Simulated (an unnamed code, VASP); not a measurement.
**CuCl3 in VASP and in the unnamed code**

File INCAR:

```
SYSTEM = CuCl3
ALGO = Normal ; EDIFF = 1E-6
ENCUT = 520 ; GGA = PE
ISIF = 2 ; ISMEAR = 0
ISPIN = 2 ; LASPH = .True.
LCHARG = .True. ; LDAU = .True.
LDAUJ = 0 0 ; LDAUL = 2 -1
LDAUPRINT = 1 ; LDAUTYPE = 2
LDAUU = 6 0 ; LELF = .True.
LMAXMIX = 4 ; LORBIT = 11
LREAL = .False. ; LVHAR = .True.
LWAVE = .False. ; MAGMOM = -0.13 -0.16 -0.16 -0.16
NBANDS = 28 ; NELM = 150
PREC = Accurate ; SIGMA = 0.05
```

Contents of KPOINTS:

```
k-points
0
Gamma
  4 4 4
  0 0 0
```

POSCAR

```
CuCl3
1.0
    4.7311267300      0.0000000000      0.0000000000
    0.0000000000      4.7311267300      0.0000000000
    0.0000000000      0.0000000000      4.7311267300
Cu Cl
1 3
Direct
    0.0000000000      0.0000000000      0.0000000000
    0.5000000000      0.0000000000      0.0000000000
    0.0000000000      0.0000000000      0.5000000000
    0.0000000000      0.5000000000      0.0000000000
```

Input for the unnamed code:

```yaml
crystal:
  lattice:
    - [4.73112673, 0.0, 0.0]
    - [0.0, 4.73112673, 0.0]
    - [0.0, 0.0, 4.73112673]
  atoms:
    - { symbol: Cu, position: [0.0, 0.0, 0.0], spin: 0.3 }
    - { symbol: Cl, position: [0.5, 0.0, 0.0] }
    - { symbol: Cl, position: [0.0, 0.0, 0.5] }
    - { symbol: Cl, position: [0.0, 0.5, 0.0] }
basis:
  ecutwfc: 420
  ecutrho_ratio: 4
kpoints:
  mp_grid: { grid: [4, 4, 4] }
hamiltonian:
  xc: pbe
  hubbard:
    sites:
      - { site: 0, l: d, u_eff: 6.0, starting_ns: [{ spin: up, occupation_matrix: s0up }, { spin: down, occupation_matrix: s0down }] }
    occupation_matrices:
      s0up:
        matrix:
          - [0.97, 0.0, 0.0, 0.0, 0.0]
          - [0.0, 0.97, 0.0, 0.0, 0.0]
          - [0.0, 0.0, 0.97, 0.0, 0.0]
          - [0.0, 0.0, 0.0, 0.02, 0.0]
          - [0.0, 0.0, 0.0, 0.0, 0.97]
      s0down:
        matrix:
          - [0.97, 0.0, 0.0, 0.0, 0.0]
          - [0.0, 0.97, 0.0, 0.0, 0.0]
          - [0.0, 0.0, 0.97, 0.0, 0.0]
          - [0.0, 0.0, 0.0, 0.97, 0.0]
          - [0.0, 0.0, 0.0, 0.0, 0.02]
    ns_hold: { iters: 12 }
scf:
  occupations: { method: gaussian, width: 0.05 }
  lower_state_search: "off"
  max_iter: 150
output:
  forces: true
  stress: true
  eigenvalues: true
  populations: true
  hubbard: { sites: [{ site: 0, l: d }] }
magnetization:
  spin_polarized: true
```

Alike in both runs: task single point; functional PBE; k mesh 4 × 4 × 4; occupations gaussian, width 0.05 eV; collinear spin; Hubbard terms Cu d U = 6.0 eV.

```csv
,VASP,unnamed code
version,VASP 6.6.1,unnamed code
potentials or method,"VASP PAW PBE potentials, release 64 (Cu, Cl), cutoff 520 eV","scalar-relativistic, plane waves, PAW"
valence electrons in the cell,32,40
```

```csv
,VASP,unnamed code,unnamed code less VASP
gap on the k mesh at the Fermi level (eV),none,none,-
pressure (GPa),-0.4,0.2,+0.55
net moment per atom (μB),0.32,0.16,-0.157
size of the moment on the site where the two differ most (μB),0.42,0.12,-0.299
```

The net moments are unlike, so the other rows may belong to different states. Site moments also hang on the region over which each program counts them. The programs project onto different local orbitals, so the same U acts differently, and such runs can settle in different states. A gap of «none» marks a metal or a gap that the smearing closes. VASP's potentials hold 32 valence electrons a cell and the unnamed code's 40, so a difference there can come from the potentials and not from the codes. The unnamed code's warnings: filled band counts differ across k points, specified occupation not kept, symmetry narrowed by occupation matrices.

Cost of the runs:

|  | VASP | unnamed code |
| --- | --- | --- |
| wall time | not given | 57 s |
| run on | 1 core | 2 threads |
| processor | AMD EPYC 7R13 (Zen 3) | Arm Neoverse N1 |
| launch command | `mpirun -np 1 vasp_std > vasp.out` | `dft run input.yaml --threads 2 --pin off --max-ram 3072MiB --backend cpu --events-out ev --progress --plain --runs-dir out` |

Each run was timed once on a shared host, so it is rough. A time includes anything else that the run computed. The unnamed code was a development build. These times show the scale of the cost.
